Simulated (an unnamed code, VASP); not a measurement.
## Ba: VASP beside the unnamed code

```
Ba
1.0
    -2.53167    2.53167    2.54171
     2.53167   -2.53167    2.54171
     2.53167    2.53167   -2.54171
Ba
1
Direct
  0.00000 0.00000 0.00000
```

Alike in both runs: functional r2SCAN; k mesh 16 × 16 × 16; occupations gaussian, width 0.1 eV; no spin polarisation.

The unnamed code relaxed the structure, and its values are those at the end. VASP's run is a single point on that final structure, the one shown.

|  | VASP | unnamed code |
| --- | --- | --- |
| version | VASP 6.6.1 | unnamed code |
| potentials or method | VASP PAW PBE potentials, release 64 (Ba_sv) | scalar-relativistic, plane waves, PAW |
| plane-wave cutoff (eV) | 520 | 500 |
| valence electrons in the cell | 10 | 10 |

|  | VASP | unnamed code | unnamed code less VASP |
| --- | --- | --- | --- |
| gap on the k mesh at the Fermi level (eV) | none | none | - |
| pressure (GPa) | 0.0 | 0.0 | -0.04 |

VASP's potentials were made for PBE, not for r2SCAN. A gap of «none» marks a metal or a gap that the smearing closes.

Spin-orbit coupling is off throughout.
